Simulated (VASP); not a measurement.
A run of VASP 6.6.1:

File INCAR:

```
SYSTEM = Li3SeF
PREC = Accurate
ENCUT = 520
EDIFF = 1E-7
ISMEAR = 0
SIGMA = 0.1
LREAL = .FALSE.
LASPH = .TRUE.
NELM = 100
ALGO = Normal
ISIF = 2
LWAVE = .FALSE.
LCHARG = .FALSE.
GGA = PE
NBANDS = 33
```

File KPOINTS:

```
regular mesh
0
G
  4 4 2
  0 0 0
```

The input POSCAR:

```
Li3SeF
1.0
    0.0000000000      3.9965616007      0.0000000000
    0.0000000000      0.0000000000      3.9965616007
    7.9931232015      0.0000000000      0.0000000000
Li Se F
6 2 2
Direct
    1.0000000000      1.0000000000      0.2500000000
    1.0000000000      1.0000000000      0.7500000000
    0.5000000000      0.0000000000      0.5000000000
    0.5000000000      1.0000000000      1.0000000000
    1.0000000000      0.5000000000      0.5000000000
    1.0000000000      0.5000000000      0.0000000000
    0.5000000000      0.5000000000      0.2500000000
    0.5000000000      0.5000000000      0.7500000000
    0.0000000000      0.0000000000      0.5000000000
    0.0000000000      0.0000000000      1.0000000000
```

Potentials or basis: VASP PAW PBE potentials, release 64 (Li_sv, Se, F).

Run with:

```bash
$ cat potpaw_PBE.64/Li_sv/POTCAR potpaw_PBE.64/Se/POTCAR potpaw_PBE.64/F/POTCAR > POTCAR
$ mpirun -np 1 vasp_std > vasp.out
```

Hardware: 1 thread of Intel(R) Xeon(R) Platinum 8259CL CPU @ 2.50GHz (Skylake/Cascade Lake), with other jobs on the host.

Estimate the wall time of this run.

Run time: 64 s on 1 thread of Intel(R) Xeon(R) Platinum 8259CL CPU @ 2.50GHz (Skylake/Cascade Lake) (shared host), peak memory 0.23 GiB. Counts: scf iterations 16, k points 12.
